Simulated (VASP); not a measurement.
# Al12O in VASP: further runs

The runs below take Al12O through single point, with LDA.

Program: VASP 6.6.1. These are calculated values, not measurements. Logs are shortened: lines on timing, memory, paths and dates and some standing lists are left out, and cuts for length are marked.

### 1 The cell of the first run

The cell holds a slab with vacuum, 13 atoms: a = 5.634 Å, b = 5.634 Å, c = 19.604 Å, α = 90.00°, β = 90.00°, γ = 90.00°.

### 2 Single point, LDA

INCAR reads:

```
SYSTEM = Al12O
PREC = Accurate ; ENCUT = 520
EDIFF = 1E-7 ; ISMEAR = 0
SIGMA = 0.1 ; LREAL = .False.
LASPH = .True. ; NELM = 100
ALGO = Normal ; ISIF = 2
LWAVE = .False. ; LCHARG = .False.
LDIPOL = .True. ; IDIPOL = 3
DIPOL = 0.5 0.5 0.321 ; GGA = CA
NBANDS = 33
```

KPOINTS reads:

```
regular mesh
0
Gamma
  5 5 1
  0 0 0
```

POSCAR reads:

```
Al12O
1.0
    5.6336864732      0.0000000000      0.0000000000
    0.0000000000      5.6336864732      0.0000000000
    0.0000000000      0.0000000000     19.6042971194
Al O
12 1
Direct
    0.2500000000      0.2500000000      0.2040368994
    0.2500000000      0.7500000000      0.2040368994
    0.7500000000      0.2500000000      0.2040368994
    0.7500000000      0.7500000000      0.2040368994
    0.0000000000      0.0000000000      0.3086956408
    0.0000000000      0.5000000000      0.3086956408
    0.5000000000      0.0000000000      0.3086956408
    0.5000000000      0.5000000000      0.3086956408
    0.2500000000      0.2500000000      0.4133939141
    0.2500000000      0.7500000000      0.4133939141
    0.7500000000      0.2500000000      0.4133939141
    0.7500000000      0.7500000000      0.4133939141
    0.4166666667      0.4166666667      0.4649486170
```

Potentials or basis: VASP PAW LDA potentials, release 64 (Al, O).

On the command line:

```sh
$ cat potpaw_LDA.64/Al/POTCAR potpaw_LDA.64/O/POTCAR > POTCAR
$ mpirun -np 1 vasp_std > vasp.out
```

OUTCAR:

```text
SYSTEM = Al12O
   PREC = Accurate
   ENCUT = 520
   EDIFF = 1E-7
   ISMEAR = 0
   LREAL = .False.
   LASPH = .True.
   NELM = 100
   ISIF = 2
   GGA = CA

 ion  position               nearest neighbor table
   1  0.250  0.250  0.204-   2 2.82   3 2.82   2 2.82   3 2.82   7 2.86   8 2.86   5 2.86   6 2.86

   2  0.250  0.750  0.204-   1 2.82   4 2.82   1 2.82   4 2.82   7 2.86   8 2.86   5 2.86   6 2.86

   3  0.750  0.250  0.204-   1 2.82   4 2.82   4 2.82   1 2.82   7 2.86   8 2.86   5 2.86   6 2.86
[... 4 lines left out ...]
                            11 2.86  12 2.86   9 2.86  10 2.86
   6  0.000  0.500  0.309-   5 2.82   8 2.82   5 2.82   8 2.82   1 2.86   2 2.86   3 2.86   4 2.86
                            11 2.86  12 2.86   9 2.86  10 2.86
   7  0.500  0.000  0.309-   5 2.82   8 2.82   8 2.82   5 2.82   1 2.86   2 2.86   3 2.86   4 2.86
                            11 2.86  12 2.86   9 2.86  10 2.86
   8  0.500  0.500  0.309-   6 2.82   7 2.82   7 2.82   6 2.82   1 2.86   2 2.86   3 2.86   4 2.86
                            11 2.86  12 2.86   9 2.86  10 2.86
   9  0.250  0.250  0.413-  13 1.67  11 2.82  10 2.82  10 2.82  11 2.82   6 2.86   7 2.86   8 2.86
                             5 2.86
  10  0.250  0.750  0.413-  13 2.33  12 2.82   9 2.82   9 2.82  12 2.82   6 2.86   7 2.86   8 2.86
                             5 2.86
  11  0.750  0.250  0.413-  13 2.33  12 2.82   9 2.82  12 2.82   9 2.82   6 2.86   7 2.86   8 2.86
                             5 2.86
  12  0.750  0.750  0.413-  10 2.82  11 2.82  11 2.82  10 2.82   5 2.86   6 2.86   7 2.86   8 2.86

  13  0.417  0.417  0.465-   9 1.67  10 2.33  11 2.33

  LATTYP: Found a simple tetragonal cell.
 ALAT       =     5.6336864732
 C/A-ratio  =     3.4798346008

  Lattice vectors:

 A1 = (   5.6336864732,   0.0000000000,   0.0000000000)
 A2 = (   0.0000000000,   5.6336864732,   0.0000000000)
 A3 = (   0.0000000000,   0.0000000000,  19.6042971194)

Analysis of symmetry for initial positions (statically):
=====================================================================
 Subroutine PRICEL returns:
 Original cell was already a primitive cell.

 Routine SETGRP: Setting up the symmetry group for a
 simple tetragonal supercell.

 Subroutine GETGRP returns: Found  2 space group operations
 (whereof  2 operations were pure point group operations)
 out of a pool of 16 trial point group operations.

The static configuration has the point symmetry C_1h.

Analysis of symmetry for dynamics (positions and initial velocities):
=====================================================================
 Subroutine PRICEL returns:
 Original cell was already a primitive cell.

[... 136 lines left out ...]
  Thomas-Fermi vector in A             =   1.740912
   LORBIT       =      0    0 simple, 1 ext, 2 COOP (PROOUT), +10 PAW based schemes
   GGA     = CA    functional components
   LHFCALC =     F    Hartree Fock is set to
   AEXX    =    0.0000 exact exchange contribution
   IVDW    =     0    specifies the selected vdW correction
   LEPSILON=     F    determine dielectric tensor
   LRPA    =     F    only Hartree local field effects (RPA)
 non-spin polarized calculation
 Gauss-broadening in eV      SIGMA  =   0.10
  energy-cutoff  :      520.00
  volume of cell :      622.21
 maximum number of plane-waves:     16799
 NGX is ok and might be reduce to    42

 dipolmoment           0.000000      0.000000     -0.108809 electrons x Angstroem

 number of electron      41.9999993 magnetization

 dipolmoment           0.000000      0.000000      0.099192 electrons x Angstroem

 Free energy of the ion-electron system (eV)
  ---------------------------------------------------
  ext. energy  EPLUGINS =         0.00000000
  ---------------------------------------------------
  free energy    TOTEN  =       -54.41894647 eV

  energy without entropy =      -54.39560553  energy(sigma->0) =      -54.40727600

 E-fermi :  -0.6823     XC(G=0):  -4.3709

 val. band max:       -0.6969016571   @ k =   0.4000   0.0000   0.0000
 cond. band min:      -0.5874071266   @ k =   0.2000   0.0000   0.0000
 fundamental gap:      0.1094945305
 Fermi energy:        -0.6823096677

 k-point     1 :       0.0000    0.0000    0.0000
  band No.  band energies     occupation
      1     -18.9066      2.00000
      2     -11.0066      2.00000
      3      -8.7403      2.00000
      4      -6.8307      2.00000
      5      -6.7591      2.00000
      6      -6.5020      2.00000
[... 313 lines left out ...]
     32       2.5625      0.00000
     33       2.7649      0.00000

------------------------ aborting loop because EDIFF is reached ----------------------------------------

 vacuum level on the upper side and lower side of the slab       (xc-potential included)         0.263        -0.289

  FORCE on cell =-STRESS in cart. coord.  units (eV):
  Direction    XX          YY          ZZ          XY          YZ          ZX
  --------------------------------------------------------------------------------------
  -------------------------------------------------------------------------------------
  Total       -8.8379799     -8.8379799      0.1116843      3.1950494      0.7450325      0.7450325
  in kB      -22.7576266    -22.7576266      0.2875848      8.2271901      1.9184441      1.9184441
  external PRESSURE =     -15.0758894 kB  Pullay stress =       0.0000000 kB

 VOLUME and BASIS-vectors are now :
 -----------------------------------------------------------------------------
  energy-cutoff  :      520.00
  volume of cell :      622.21
      direct lattice vectors                 reciprocal lattice vectors
     5.633686473  0.000000000  0.000000000     0.177503666  0.000000000  0.000000000
     0.000000000  5.633686473  0.000000000     0.000000000  0.177503666  0.000000000
     0.000000000  0.000000000 19.604297119     0.000000000  0.000000000  0.051009225

 POSITION                                       TOTAL-FORCE (eV/Angst)
 -----------------------------------------------------------------------------------
      1.40842      1.40842      4.00000         0.013617      0.013617      0.044676
      1.40842      4.22526      4.00000         0.005912      0.015981      0.050369
      4.22526      1.40842      4.00000         0.015981      0.005912      0.050369
      4.22526      4.22526      4.00000        -0.020429     -0.020429      0.021002
      0.00000      0.00000      6.05176        -0.047340     -0.047340     -0.213108
      0.00000      2.81684      6.05176         0.075847      0.082937      0.044536
      2.81684      0.00000      6.05176         0.082937      0.075847      0.044536
      2.81684      2.81684      6.05176         0.080901      0.080901     -0.215055
      1.40842      1.40842      8.10430        -1.344095     -1.344095     -0.832169
      1.40842      4.22526      8.10430         0.284542     -0.587556      0.455437
      4.22526      1.40842      8.10430        -0.587556      0.284542      0.455437
      4.22526      4.22526      8.10430         0.249994      0.249994     -0.027498
      2.34737      2.34737      9.11499         1.189688      1.189688      0.121465
 -----------------------------------------------------------------------------------
    total drift:                               -0.000101     -0.000101     -0.000285

  FREE ENERGIE OF THE ION-ELECTRON SYSTEM (eV)
  ---------------------------------------------------
  free  energy   TOTEN  =       -54.4189464653 eV

  energy  without entropy=      -54.3956055270  energy(sigma->0) =      -54.40727600

 vacuum level on the upper side and lower side of the slab         4.446         3.854
```

stdout:

```text
POSCAR found type information on POSCAR AlO
 POSCAR found :  2 types and      13 ions
 scaLAPACK will be used
 LDA part: xc-table for (Slater(with rela. corr.)+CA(PZ))
 , standard interpolation
 POSCAR, INCAR and KPOINTS ok, starting setup
 FFT: planning ... GRIDC
 FFT: planning ... GRID_SOFT
 FFT: planning ... GRID
 WAVECAR not read
 entering main loop
```

Run time: 6.2 min. Hardware: 1 thread of Intel Xeon Platinum 8259CL at 2.50GHz (Skylake/Cascade Lake), shared host; peak memory 0.49 GiB.

What came out:

```
Free energy            : -54.4189 eV
Largest force          : 2.075 eV/Å
Band gap on the k mesh : zero (bands 21 and 22 overlap by 0.85 eV)
```

Forces in eV/Å, atoms in the order of the input:
```
Al   0.014  0.014  0.045
Al   0.006  0.016  0.050
Al   0.016  0.006  0.050
Al  -0.020 -0.020  0.021
Al  -0.047 -0.047 -0.213
Al   0.076  0.083  0.045
Al   0.083  0.076  0.045
Al   0.081  0.081 -0.215
Al  -1.344 -1.344 -0.832
Al   0.285 -0.588  0.455
Al  -0.588  0.285  0.455
Al   0.250  0.250 -0.027
O    1.190  1.190  0.121
```

Levels at points of the mesh, in eV from the Fermi level:
```tsv
k point	band 19	band 20	band 21	band 22	band 23	band 24
(0.00, 0.00, 0.00)	-0.79	-0.54	-0.37	-0.28	-0.08	0.19
```

### 3 Single point, LDA

INCAR reads:

```
SYSTEM = Al12O
PREC = Accurate
ENCUT = 520
EDIFF = 1E-6
ISMEAR = 0
SIGMA = 0.1
LREAL = .FALSE.
LASPH = .TRUE.
NELM = 60
ALGO = Normal
ISIF = 2
LWAVE = .FALSE.
LCHARG = .FALSE.
LDIPOL = .TRUE.
IDIPOL = 3
DIPOL = 0.5 0.5 0.323
NBANDS = 33
```

KPOINTS reads:

```
Automatic mesh
0
G
  5 5 1
  0 0 0
```

POSCAR: that of step 2 with these lines changed.

```diff
@@ -20,2 +20,2 @@
     0.7500000000      0.7500000000      0.4133939141
-    0.4166666667      0.4166666667      0.4649486170
+    0.3333333333      0.3333333333      0.4897460527
```

Potentials or basis: VASP PAW LDA potentials, release 64 (Al, O).

On the command line:

```sh
$ cat potpaw_LDA.64/Al/POTCAR potpaw_LDA.64/O/POTCAR > POTCAR
$ mpirun -np 1 vasp_std > vasp.out
```

Run time: 6.2 min. Hardware: 1 thread of Intel Xeon Platinum 8259CL at 2.50GHz (Skylake/Cascade Lake), shared host; peak memory 0.49 GiB.

The run converged. Its results:

* Free energy: -53.3854 eV
* Largest force: 1.610 eV/Å
* Band gap on the k mesh: zero (bands 21 and 22 overlap by 0.83 eV)

Forces in eV/Å, atoms in the order of the input:
```
Al   0.035  0.035  0.119
Al   0.011 -0.008  0.093
Al  -0.008  0.011  0.093
Al  -0.020 -0.020 -0.006
Al  -0.010 -0.010 -0.055
Al   0.105  0.044  0.020
Al   0.044  0.105  0.020
Al  -0.030 -0.030 -0.003
Al  -0.688 -0.688 -1.283
Al   0.067 -0.487  0.363
Al  -0.487  0.067  0.363
Al   0.093  0.093  0.037
O    0.887  0.887  0.238
```

Levels at points of the mesh, in eV from the Fermi level:
| k point | band 18 | band 19 | band 20 | band 21 | band 22 | band 23 | band 24 | band 25 |
| --- | --- | --- | --- | --- | --- | --- | --- | --- |
| (0.00, 0.00, 0.00) | -1.51 | -0.73 | -0.63 | -0.34 | -0.03 | 0.01 | 0.08 | 0.65 |

The gap in the log of VASP goes by the Fermi energy; the results here count the filled bands.